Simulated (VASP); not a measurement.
# Ge (Cmmm) in VASP: single point with BLYP

Aim: the single point of Ge with BLYP.

All numbers are computed with VASP 6.6.1; they aren't measurements. Logs are shortened: lines on timing, memory, paths and dates and some standing lists are left out, and cuts for length are marked.

## (1) The cell of the first run

Symmetry: Cmmm, No. 65, orthorhombic system. Conventional cell: a = 2.794 Å, b = 5.201 Å, c = 2.698 Å, α = 90.00°, β = 90.00°, γ = 90.00°. Within 3.6 Å of Ge (site symmetry mmm) lie 8 Ge at 2.70 to 2.95 Å.

## (2) Single point, BLYP

Contents of INCAR:

```
SYSTEM = Ge
PREC     = Accurate       ! precision mode
ENCUT    = 500            ! plane-wave cutoff, eV
EDIFF    = 1E-6           ! SCF threshold, eV
ISMEAR   = 1              ! smearing method
SIGMA    = 0.1            ! smearing width, eV
LREAL    = .False.        ! projectors in reciprocal space
LASPH    = .True.         ! aspherical terms in the spheres
NELM     = 120            ! most SCF steps
ALGO     = Normal         ! electronic algorithm
ISIF     = 2              ! what is computed and relaxed
LWAVE    = .False.        ! write WAVECAR
LCHARG   = .False.        ! write CHGCAR
GGA      = B5             ! functional
ALDAX    = 1.0          
AGGAX    = 1.0          
AGGAC    = 1.0          
ALDAC    = 0.0          
NBANDS   = 13             ! bands
GGA_COMPAT= .False.
```

Contents of KPOINTS:

```
Automatic mesh
0
Gamma
  11 11 10
  0 0 0
```

Contents of POSCAR:

```
Ge
1.0
    1.3971490000     -2.6005160000      0.0000000000
    1.3971490000      2.6005160000      0.0000000000
    0.0000000000      0.0000000000      2.6982310000
Ge
1
Direct
    0.5000000000      0.5000000000      0.0000000000
```

Potentials or basis: VASP PAW PBE potentials, release 64 (Ge_d).

On the command line:

```bash
$ cat potpaw_PBE.64/Ge_d/POTCAR > POTCAR
$ mpirun -np 1 vasp_std > vasp.out
```

OUTCAR:

```text
SYSTEM = Ge
   PREC = Accurate
   ENCUT = 500
   EDIFF = 1E-6
   ISMEAR = 1
   LREAL = .False.
   LASPH = .True.
   NELM = 120
   ISIF = 2
   GGA = B5

 ion  position               nearest neighbor table
   1  0.500  0.500  0.000-

  LATTYP: Found a base centered orthorhombic cell.
 ALAT       =     2.7942980000
 B/A-ratio  =     1.8613018368
 C/A-ratio  =     0.9656203454

  Lattice vectors:

 A1 = (   1.3971490000,  -2.6005160000,   0.0000000000)
 A2 = (   1.3971490000,   2.6005160000,   0.0000000000)
 A3 = (   0.0000000000,   0.0000000000,   2.6982310000)

Analysis of symmetry for initial positions (statically):
=====================================================================
 Subroutine PRICEL returns:
 Original cell was already a primitive cell.

 Routine SETGRP: Setting up the symmetry group for a
 base centered orthorhombic supercell.

 Subroutine GETGRP returns: Found  8 space group operations
 (whereof  8 operations were pure point group operations)
 out of a pool of  8 trial point group operations.

The static configuration has the point symmetry D_2h.

Analysis of symmetry for dynamics (positions and initial velocities):
=====================================================================
 Subroutine PRICEL returns:
 Original cell was already a primitive cell.

 Routine SETGRP: Setting up the symmetry group for a
 base centered orthorhombic supercell.

 Subroutine GETGRP returns: Found  8 space group operations
 (whereof  8 operations were pure point group operations)
 out of a pool of  8 trial point group operations.

The dynamic configuration has the point symmetry D_2h.

 Subroutine INISYM returns: Found  8 space group operations
 (whereof  8 operations are pure point group operations),
 and found     1 'primitive' translations

----------------------------------------------------------------------------------------

                                     Primitive cell

  volume of cell :      19.6070

  direct lattice vectors                    reciprocal lattice vectors
     1.397149000 -2.600516000  0.000000000     0.357871637 -0.192269534  0.000000000
     1.397149000  2.600516000  0.000000000     0.357871637  0.192269534  0.000000000
     0.000000000  0.000000000  2.698231000     0.000000000  0.000000000  0.370613191

  length of vectors
     2.952068562  2.952068562  2.698231000     0.406250763  0.406250763  0.370613191

  position of ions in fractional coordinates (direct lattice)
     0.500000000  0.500000000  0.000000000

  ion indices of the primitive-cell ions
   primitive index   ion index
                 1           1

----------------------------------------------------------------------------------------

 KPOINTS: Automatic mesh

Automatic generation of k-mesh.
 Grid dimensions read from file:
 generate k-points for:   11   11   10

 Generating k-lattice:

  Cartesian coordinates                     Fractional coordinates (reciprocal lattice)
     0.032533785 -0.017479049  0.000000000     0.090909091  0.000000000  0.000000000
     0.032533785  0.017479049  0.000000000     0.000000000  0.090909091  0.000000000
     0.000000000  0.000000000  0.037061319     0.000000000  0.000000000  0.100000000

  Length of vectors
     0.036931888  0.036931888  0.037061319

  Shift w.r.t. Gamma in fractional coordinates (k-lattice)
     0.000000000  0.000000000  0.000000000

 Subroutine IBZKPT returns following result:
 ===========================================

 Found    216 irreducible k-points:

 Following reciprocal coordinates:
            Coordinates               Weight
  0.000000  0.000000  0.000000      1.000000
  0.090909  0.000000  0.000000      4.000000
  0.181818 -0.000000  0.000000      4.000000
  0.272727 -0.000000  0.000000      4.000000
  0.363636 -0.000000  0.000000      4.000000
  0.454545 -0.000000  0.000000      4.000000
[... 16 lines left out ...]
 -0.272727  0.181818  0.000000      4.000000
 -0.181818  0.181818  0.000000      2.000000
 [... further k-points ...]
   k-points           NKPTS =    216   k-points in BZ     NKDIM =    216   number of bands    NBANDS=     13
   number of dos      NEDOS =    301   number of ions     NIONS =      1
   total plane-waves  NPLWV =  11520
   dimension x,y,z NGX =    24 NGY =   24 NGZ =   20
   dimension x,y,z NGXF=    48 NGYF=   48 NGZF=   40
   ions per type =               1
   NGX,Y,Z   is equivalent  to a cutoff of  13.52, 13.52, 12.32 a.u.
   NGXF,Y,Z  is equivalent  to a cutoff of  27.03, 27.03, 24.65 a.u.
 SYSTEM =  Ge
   PREC   = accura    normal or accurate (medium, high low for compatibility)
   ISTART =      0    job   : 0-new  1-cont  2-samecut
   ICHARG =      2    charge: 1-file 2-atom 10-const
   ISPIN  =      1    spin polarized calculation?
   LNONCOLLINEAR =      F non collinear calculations
   LSORBIT =      F    spin-orbit coupling
   LASPH  =      T    aspherical Exc in radial PAW
   ENCUT  =  500.0 eV  36.75 Ry    6.06 a.u.   5.38  5.38  4.92*2*pi/ulx,y,z
   NELM   =    120;   NELMIN=  2; NELMDL= -5     # of ELM steps
   EDIFF  = 0.1E-05   stopping-criterion for ELM
   LREAL  =      F    real-space projection
   EDIFFG = 0.1E-04   stopping-criterion for IOM
   NSW    =      0    number of steps for IOM
   IBRION =     -1    ionic relax: 0-MD 1-quasi-New 2-CG
   NFREE  =      0    steps in history (QN), initial steepest desc. (CG)
   ISIF   =      2    stress and relaxation
   ISYM   =      2    0-nonsym 1-usesym 2-fastsym
   POTIM  = 0.5000    time-step for ionic-motion
   TEBEG  =    0.0;   TEEND  =   0.0 temperature during run
   PSTRESS=    0.0 pullay stress
   NELECT =      14.0000    total number of electrons
   NUPDOWN=      -1.0000    fix difference up-down
   EMIN   =  10.00;   EMAX   =-10.00  energy-range for DOS
   EFERMI =   0.00;   METHOD = LEGACY
   ISMEAR =     1;   SIGMA  =   0.10  broadening in eV -4-tet -1-fermi 0-gaus
   EFERMI_NEDOS =   21; number of points for ismear=-14 and -15
   IALGO  =     38    algorithm
   IMIX   =      4    mixing-type and parameters
     AMIX     =   0.40;   BMIX     =  1.00
     AMIX_MAG =   1.60;   BMIX_MAG =  1.00
  volume/ion in A,a.u.               =      19.61       132.31
  Fermi-wavevector in a.u.,A,eV,Ry     =   1.463234  2.765111 29.130796  2.141053
  Thomas-Fermi vector in A             =   2.579353
   LORBIT       =      0    0 simple, 1 ext, 2 COOP (PROOUT), +10 PAW based schemes
   GGA     = B5    functional components
   LHFCALC =     F    Hartree Fock is set to
   AEXX    =    0.0000 exact exchange contribution
   IVDW    =     0    specifies the selected vdW correction
   LEPSILON=     F    determine dielectric tensor
   LRPA    =     F    only Hartree local field effects (RPA)
 non-spin polarized calculation
 Methfessel and Paxton  Order N= 1 SIGMA  =   0.10
  energy-cutoff  :      500.00
  volume of cell :       19.61
 maximum number of plane-waves:       510
 NGX is ok and might be reduce to    24

 number of electron      14.0000003 magnetization

 Free energy of the ion-electron system (eV)
  ---------------------------------------------------
  ext. energy  EPLUGINS =         0.00000000
  ---------------------------------------------------
  free energy    TOTEN  =        -3.41289650 eV

  energy without entropy =       -3.41314834  energy(sigma->0) =       -3.41298045

 E-fermi :   6.6198     XC(G=0): -10.4184

 val. band max:        6.5811643249   @ k =   0.4545   0.0909   0.4000
 cond. band min:       6.6249698599   @ k =   0.3636   0.3636   0.4000
 fundamental gap:      0.0438055349
 Fermi energy:         6.6197875568

 k-point     1 :       0.0000    0.0000    0.0000
  band No.  band energies     occupation
      1     -18.0599      2.00000
      2     -18.0093      2.00000
      3     -17.9579      2.00000
      4     -17.8473      2.00000
      5     -17.8254      2.00000
      6      -6.1863      2.00000
      7      13.2423      0.00000
      8      13.6095      0.00000
      9      15.1039      0.00000
     10      17.0046      0.00000
     11      19.4163      0.00000
     12      21.8470      0.00000
     13      21.8617      0.00000

 k-point     2 :       0.0909    0.0000    0.0000
  band No.  band energies     occupation
      1     -18.0542      2.00000
      2     -18.0005      2.00000
      3     -17.9588      2.00000
      4     -17.8486      2.00000
      5     -17.8294      2.00000
      6      -5.9873      2.00000
      7      12.7856      0.00000
      8      13.4341      0.00000
      9      13.6244      0.00000
     10      17.4592      0.00000
     11      19.1490      0.00000
     12      20.7234      0.00000
     13      23.0669      0.00000

 k-point     3 :       0.1818   -0.0000    0.0000
  band No.  band energies     occupation
      1     -18.0421      2.00000
      2     -17.9829      2.00000
      3     -17.9520      2.00000
      4     -17.8528      2.00000
      5     -17.8393      2.00000
      6      -5.3911      2.00000
      7      10.0800      0.00000
      8      12.2211      0.00000
      9      13.9962      0.00000
     10      16.9481      0.00000
     11      18.6707      0.00000
     12      22.5915      0.00000
     13      25.6269      0.00000
[... 305 lines left out ...]
 k-point    23 :      -0.2727    0.1818    0.0000
  band No.  band energies     occupation
      1     -18.0417      2.00000
      2     -17.9991      2.00000
      3     -17.9216      2.00000
      4     -17.8647      2.00000
      5     -17.8322      2.00000
      6      -4.9432      2.00000
      7       7.5052     -0.00000
      8      11.6144      0.00000
      9      14.3802      0.00000
     10      18.4888      0.00000
     11      19.7946      0.00000
     12      23.4000      0.00000
     13      27.6942      0.00000

 k-point    24 :      -0.1818    0.1818    0.0000
  band No.  band energies     occupation
      1     -18.0513      2.00000
      2     -18.0048      2.00000
      3     -17.9327      2.00000
      4     -17.8591      2.00000
      5     -17.8277      2.00000
      6      -5.4865      2.00000
      7       8.8904      0.00000
      8      13.7424      0.00000
      9      13.8908      0.00000
     10      17.4783      0.00000
     11      19.0675      0.00000
     12      24.6041      0.00000
     13      24.6416      0.00000

 [... further k-points ...]
[... 5 lines left out ...]
  --------------------------------------------------------------------------------------
  -------------------------------------------------------------------------------------
  Total        0.8780576      0.3958783      0.7071137      0.0000000      0.0000000      0.0000000
  in kB       71.7500533     32.3490071     57.7814543      0.0000000      0.0000000      0.0000000
  external PRESSURE =      53.9601716 kB  Pullay stress =       0.0000000 kB

 VOLUME and BASIS-vectors are now :
 -----------------------------------------------------------------------------
  energy-cutoff  :      500.00
  volume of cell :       19.61
      direct lattice vectors                 reciprocal lattice vectors
     1.397149000 -2.600516000  0.000000000     0.357871637 -0.192269534  0.000000000
     1.397149000  2.600516000  0.000000000     0.357871637  0.192269534  0.000000000
     0.000000000  0.000000000  2.698231000     0.000000000  0.000000000  0.370613191

 POSITION                                       TOTAL-FORCE (eV/Angst)
 -----------------------------------------------------------------------------------
      1.39715      0.00000      0.00000        -0.000000      0.000000      0.000000
 -----------------------------------------------------------------------------------
    total drift:                               -0.000000     -0.000000     -0.000000

  FREE ENERGIE OF THE ION-ELECTRON SYSTEM (eV)
  ---------------------------------------------------
  free  energy   TOTEN  =        -3.4128964988 eV

  energy  without entropy=       -3.4131483422  energy(sigma->0) =       -3.41298045
```

Wall time 23 s (1 thread of Intel Xeon 8481C, shared host); peak memory 0.17 GiB.

What came out:

```
Free energy            : -3.4129 eV
Pressure               : 5.4 GPa
Band gap on the k mesh : zero (bands 7 and 8 overlap by 8.86 eV)
```

Caveat: the cell stands under pressure; the PAW data sets were made with another functional, which shifts forces and pressure a little.

The gap in the log of VASP goes by the Fermi energy; the results here count the filled bands.